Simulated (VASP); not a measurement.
# NbTe7 (Fmmm) in VASP: single point with PBE

Aim: the single point of NbTe7 with PBE.

Program: VASP 6.6.1. These are calculated values, not measurements. Logs are shortened: lines on timing, memory, paths and dates and some standing lists are left out, and cuts for length are marked.

## Step 1: The cell of the first run

Symmetry: Fmmm, No. 69, orthorhombic system. The conventional cell has a = 9.832 Å, b = 10.883 Å, c = 14.313 Å, α = 90.00°, β = 90.00°, γ = 90.00°. Within 3.4 Å of Nb (site symmetry mmm) lie 2 Te at 2.60 Å. Te (site symmetry 2) has 3 Te at 2.67 to 3.33 Å within 3.5 Å. Te (site symmetry m2m) has 1 Nb at 2.60 Å and 5 Te at 2.84 to 3.33 Å within 3.4 Å. Te (site symmetry mmm) has 2 Te at 2.84 Å within 3.7 Å.

The cell was generated, and may not be a known phase.

## Step 2: Single point, PBE

The input, INCAR:

```
PREC = Accurate
ENCUT = 500
EDIFF = 1E-6
ISMEAR = 0
SIGMA = 0.2
LREAL = False
LASPH = True
NELM = 120
ALGO = Normal
ISIF = 2
LWAVE = False
LCHARG = False
GGA = PE
NBANDS = 38
GGA_COMPAT = False
```

The input, KPOINTS:

```
Automatic mesh
0
Gamma
  3 3 3
```

The input, POSCAR:

```
NbTe7
1.0
    0.0000000000      4.9158030432      7.1565369531
    5.4416326208      0.0000000000      7.1565369531
    5.4416326208      4.9158030432      0.0000000000
Nb Te
1 7
Direct
    0.0000000000      0.0000000000      0.0000000000
    0.1565959261      0.1565959261      0.3434040739
    0.3434040739      0.3434040739      0.1565959261
    0.8434040739      0.8434040739      0.6565959261
    0.6565959261      0.6565959261      0.8434040739
    0.7607522429      0.2392477571      0.2392477571
    0.2392477571      0.7607522429      0.7607522429
    0.5000000000      0.5000000000      0.5000000000
```

Potentials or basis: VASP PAW PBE potentials, release 64 (Nb_sv, Te).

On the command line:

```console
$ cat potpaw_PBE.64/Nb_sv/POTCAR potpaw_PBE.64/Te/POTCAR > POTCAR
$ mpirun -np 1 vasp_std > vasp.out
```

OUTCAR:

```text
PREC = Accurate
   ENCUT = 500
   EDIFF = 1E-6
   ISMEAR = 0
   LREAL = False
   LASPH = True
   NELM = 120
   ISIF = 2
   GGA = PE

 ion  position               nearest neighbor table
   1  0.000  0.000  0.000-   6 2.60   7 2.60
   2  0.157  0.157  0.343-   3 2.67   6 3.33   7 3.33
   3  0.343  0.343  0.157-   2 2.67   6 3.33   7 3.33
   4  0.843  0.843  0.657-   5 2.67   6 3.33   7 3.33
   5  0.657  0.657  0.843-   4 2.67   6 3.33   7 3.33
   6  0.761  0.239  0.239-   1 2.60   8 2.84   4 3.33   2 3.33   5 3.33   3 3.33
   7  0.239  0.761  0.761-   1 2.60   8 2.84   4 3.33   2 3.33   5 3.33   3 3.33
   8  0.500  0.500  0.500-   6 2.84   7 2.84

  LATTYP: Found a face centered orthorhombic cell.
 ALAT       =     9.8316060864
 B/A-ratio  =     1.1069671777
 C/A-ratio  =     1.4558225564

  Lattice vectors:

 A1 = (   5.4416326208,   0.0000000000,  -7.1565369531)
 A2 = (   0.0000000000,   4.9158030432,  -7.1565369531)
 A3 = (   5.4416326208,   4.9158030432,   0.0000000000)

Analysis of symmetry for initial positions (statically):
=====================================================================
 Subroutine PRICEL returns:
 Original cell was already a primitive cell.

 Routine SETGRP: Setting up the symmetry group for a
 face centered orthorhombic supercell.

 Subroutine GETGRP returns: Found  8 space group operations
 (whereof  8 operations were pure point group operations)
 out of a pool of  8 trial point group operations.

The static configuration has the point symmetry D_2h.

Analysis of symmetry for dynamics (positions and initial velocities):
=====================================================================
 Subroutine PRICEL returns:
 Original cell was already a primitive cell.

 Routine SETGRP: Setting up the symmetry group for a
 face centered orthorhombic supercell.

 Subroutine GETGRP returns: Found  8 space group operations
 (whereof  8 operations were pure point group operations)
 out of a pool of  8 trial point group operations.

The dynamic configuration has the point symmetry D_2h.

 Subroutine INISYM returns: Found  8 space group operations
 (whereof  8 operations are pure point group operations),
 and found     1 'primitive' translations

----------------------------------------------------------------------------------------

                                     Primitive cell

  volume of cell :     382.8746

  direct lattice vectors                    reciprocal lattice vectors
     0.000000000  4.915803043  7.156536953    -0.091884189  0.101712781  0.069866194
     5.441632621  0.000000000  7.156536953     0.091884189 -0.101712781  0.069866194
     5.441632621  4.915803043  0.000000000     0.091884189  0.101712781 -0.069866194

  length of vectors
     8.682231322  8.990405260  7.333245198     0.153848884  0.153848884  0.153848884

  position of ions in fractional coordinates (direct lattice)
     0.000000000  0.000000000  0.000000000
     0.156595926  0.156595926  0.343404074
     0.343404074  0.343404074  0.156595926
     0.843404074  0.843404074  0.656595926
     0.656595926  0.656595926  0.843404074
     0.760752243  0.239247757  0.239247757
     0.239247757  0.760752243  0.760752243
     0.500000000  0.500000000  0.500000000

  ion indices of the primitive-cell ions
   primitive index   ion index
                 1           1
                 2           2
                 3           3
                 4           4
                 5           5
                 6           6
                 7           7
                 8           8

----------------------------------------------------------------------------------------

 KPOINTS: Automatic mesh

Automatic generation of k-mesh.
 Grid dimensions read from file:
 generate k-points for:    3    3    3

 Generating k-lattice:

  Cartesian coordinates                     Fractional coordinates (reciprocal lattice)
    -0.030628063  0.033904260  0.023288731     0.333333333  0.000000000  0.000000000
     0.030628063 -0.033904260  0.023288731     0.000000000  0.333333333  0.000000000
     0.030628063  0.033904260 -0.023288731    -0.000000000 -0.000000000  0.333333333

  Length of vectors
     0.051282961  0.051282961  0.051282961

  Shift w.r.t. Gamma in fractional coordinates (k-lattice)
     0.000000000  0.000000000  0.000000000

 Subroutine IBZKPT returns following result:
 ===========================================

 Found      8 irreducible k-points:

 Following reciprocal coordinates:
            Coordinates               Weight
  0.000000  0.000000  0.000000      1.000000
  0.333333  0.000000 -0.000000      8.000000
  0.333333  0.333333  0.000000      2.000000
 -0.333333  0.333333  0.000000      4.000000
  0.333333  0.000000  0.333333      2.000000
 -0.333333  0.000000  0.333333      4.000000
  0.000000  0.333333  0.333333      2.000000
 -0.333333  0.333333  0.333333      4.000000
   k-points           NKPTS =      8   k-points in BZ     NKDIM =      8   number of bands    NBANDS=     38
   number of dos      NEDOS =    301   number of ions     NIONS =      8
   total plane-waves  NPLWV = 241920
   dimension x,y,z NGX =    64 NGY =   70 NGZ =   54
   dimension x,y,z NGXF=   128 NGYF=  140 NGZF=  108
   ions per type =               1   7
   NGX,Y,Z   is equivalent  to a cutoff of  12.25, 12.94, 12.24 a.u.
   NGXF,Y,Z  is equivalent  to a cutoff of  24.51, 25.89, 24.48 a.u.
 SYSTEM =  unknown system
   PREC   = accura    normal or accurate (medium, high low for compatibility)
   ISTART =      0    job   : 0-new  1-cont  2-samecut
   ICHARG =      2    charge: 1-file 2-atom 10-const
   ISPIN  =      1    spin polarized calculation?
   LNONCOLLINEAR =      F non collinear calculations
   LSORBIT =      F    spin-orbit coupling
   LASPH  =      T    aspherical Exc in radial PAW
   ENCUT  =  500.0 eV  36.75 Ry    6.06 a.u.  15.83 16.39 13.37*2*pi/ulx,y,z
   NELM   =    120;   NELMIN=  2; NELMDL= -5     # of ELM steps
   EDIFF  = 0.1E-05   stopping-criterion for ELM
   LREAL  =      F    real-space projection
   EDIFFG = 0.1E-04   stopping-criterion for IOM
   NSW    =      0    number of steps for IOM
   IBRION =     -1    ionic relax: 0-MD 1-quasi-New 2-CG
   NFREE  =      0    steps in history (QN), initial steepest desc. (CG)
   ISIF   =      2    stress and relaxation
   ISYM   =      2    0-nonsym 1-usesym 2-fastsym
   POTIM  = 0.5000    time-step for ionic-motion
   TEBEG  =    0.0;   TEEND  =   0.0 temperature during run
   PSTRESS=    0.0 pullay stress
   NELECT =      55.0000    total number of electrons
   NUPDOWN=      -1.0000    fix difference up-down
   EMIN   =  10.00;   EMAX   =-10.00  energy-range for DOS
   EFERMI =   0.00;   METHOD = LEGACY
   ISMEAR =     0;   SIGMA  =   0.20  broadening in eV -4-tet -1-fermi 0-gaus
   EFERMI_NEDOS =   21; number of points for ismear=-14 and -15
   IALGO  =     38    algorithm
   IMIX   =      4    mixing-type and parameters
     AMIX     =   0.40;   BMIX     =  1.00
     AMIX_MAG =   1.60;   BMIX_MAG =  1.00
  volume/ion in A,a.u.               =      47.86       322.97
  Fermi-wavevector in a.u.,A,eV,Ry     =   0.857387  1.620226 10.001811  0.735112
  Thomas-Fermi vector in A             =   1.974433
   LORBIT       =      0    0 simple, 1 ext, 2 COOP (PROOUT), +10 PAW based schemes
   GGA     = PE    functional components
   LHFCALC =     F    Hartree Fock is set to
   AEXX    =    0.0000 exact exchange contribution
   IVDW    =     0    specifies the selected vdW correction
   LEPSILON=     F    determine dielectric tensor
   LRPA    =     F    only Hartree local field effects (RPA)
 non-spin polarized calculation
 Gauss-broadening in eV      SIGMA  =   0.20
  energy-cutoff  :      500.00
  volume of cell :      382.87
 maximum number of plane-waves:      9757
   NGX = 31   NGY = 33   NGZ = 27

 number of electron      55.0000000 magnetization

 Free energy of the ion-electron system (eV)
  ---------------------------------------------------
  ext. energy  EPLUGINS =         0.00000000
  ---------------------------------------------------
  free energy    TOTEN  =       -25.67502305 eV

  energy without entropy =      -25.41366425  energy(sigma->0) =      -25.54434365

 E-fermi :   2.4553     XC(G=0):  -7.3452

 val. band max:        2.4530947951   @ k =  -0.3333   0.3333   0.3333
 cond. band min:       2.4736526680   @ k =   0.3333   0.0000   0.3333
 fundamental gap:      0.0205578729
 Fermi energy:         2.4553006366

 k-point     1 :       0.0000    0.0000    0.0000
  band No.  band energies     occupation
      1     -53.2163      2.00000
      2     -29.3879      2.00000
      3     -29.3327      2.00000
      4     -29.2117      2.00000
      5     -10.1897      2.00000
      6      -9.2566      2.00000
[... 30 lines left out ...]
     37       5.8652      0.00000
     38       6.1206      0.00000

 k-point     2 :       0.3333    0.0000   -0.0000
  band No.  band energies     occupation
      1     -53.2163      2.00000
      2     -29.3879      2.00000
      3     -29.3327      2.00000
      4     -29.2117      2.00000
      5      -9.9859      2.00000
      6      -9.4530      2.00000
[... 30 lines left out ...]
     37       5.5945      0.00000
     38       5.9733      0.00000

 k-point     3 :       0.3333    0.3333    0.0000
  band No.  band energies     occupation
      1     -53.2163      2.00000
      2     -29.3879      2.00000
      3     -29.3327      2.00000
      4     -29.2117      2.00000
      5     -10.0181      2.00000
      6      -9.3186      2.00000
[... 30 lines left out ...]
     37       5.5244      0.00000
[... 125 lines left out ...]
 k-point     7 :       0.0000    0.3333    0.3333
  band No.  band energies     occupation
      1     -53.2163      2.00000
      2     -29.3879      2.00000
      3     -29.3327      2.00000
      4     -29.2117      2.00000
      5      -9.9680      2.00000
      6      -9.5051      2.00000
[... 30 lines left out ...]
     37       6.2570      0.00000
     38       6.4026      0.00000

 k-point     8 :      -0.3333    0.3333    0.3333
  band No.  band energies     occupation
      1     -53.2163      2.00000
      2     -29.3879      2.00000
      3     -29.3327      2.00000
      4     -29.2117      2.00000
      5      -9.7683      2.00000
      6      -9.7326      2.00000
[... 30 lines left out ...]
     37       5.4434      0.00000
     38       5.8767      0.00000

------------------------ aborting loop because EDIFF is reached ----------------------------------------

  FORCE on cell =-STRESS in cart. coord.  units (eV):
  Direction    XX          YY          ZZ          XY          YZ          ZX
  --------------------------------------------------------------------------------------
  -------------------------------------------------------------------------------------
  Total        0.8613173     -1.4750656     -0.2216448      0.0000000      0.0000000      0.0000000
  in kB        3.6042686     -6.1725599     -0.9274947      0.0000000      0.0000000      0.0000000
  external PRESSURE =      -1.1652620 kB  Pullay stress =       0.0000000 kB

 VOLUME and BASIS-vectors are now :
 -----------------------------------------------------------------------------
  energy-cutoff  :      500.00
  volume of cell :      382.87
      direct lattice vectors                 reciprocal lattice vectors
     0.000000000  4.915803043  7.156536953    -0.091884189  0.101712781  0.069866194
     5.441632621  0.000000000  7.156536953     0.091884189 -0.101712781  0.069866194
     5.441632621  4.915803043  0.000000000     0.091884189  0.101712781 -0.069866194

 POSITION                                       TOTAL-FORCE (eV/Angst)
 -----------------------------------------------------------------------------------
      0.00000      0.00000      0.00000         0.000000      0.000000      0.000000
      2.72082      2.45790      2.24137         0.000000      0.000000      0.033688
      2.72082      2.45790      4.91517         0.000000      0.000000     -0.033688
      8.16245      7.37370     12.07170        -0.000000     -0.000000     -0.033688
      8.16245      7.37370      9.39791        -0.000000     -0.000000      0.033688
      2.60380      4.91580      7.15654         0.007743      0.000000      0.000000
      8.27947      4.91580      7.15654        -0.007743      0.000000      0.000000
      5.44163      4.91580      7.15654        -0.000000      0.000000     -0.000000
 -----------------------------------------------------------------------------------
    total drift:                               -0.000000      0.000000      0.000000

  FREE ENERGIE OF THE ION-ELECTRON SYSTEM (eV)
  ---------------------------------------------------
  free  energy   TOTEN  =       -25.6750230524 eV

  energy  without entropy=      -25.4136642469  energy(sigma->0) =      -25.54434365
```

It took 4.4 min on 1 thread of Intel Xeon (Emerald Rapids), shared host; peak memory 0.52 GiB.

Results:

```yaml
Free_energy: -25.6750 eV
Pressure: -0.1 GPa
Largest_force: 0.034 eV/Å
Band_gap_on_the_k_mesh: zero (an odd number of electrons rules out a gap without spin polarisation)
```

Forces on the atoms (eV/Å):
```
Nb   0.000  0.000  0.000
Te   0.000  0.000  0.034
Te   0.000  0.000 -0.034
Te   0.000  0.000 -0.034
Te   0.000  0.000  0.034
Te   0.008  0.000  0.000
Te  -0.008  0.000  0.000
Te   0.000  0.000  0.000
```

Stress tensor (GPa, compression positive):
```
 0.36  0.00  0.00
 0.00 -0.62  0.00
 0.00  0.00 -0.09
```

Caveat: spin-orbit coupling is left out, which moves the levels of the heavy elements; an odd number of electrons without spin polarisation forces a metal; a magnetic or distorted state may lie lower.

The gap in the log of VASP goes by the Fermi energy; the results here count the filled bands.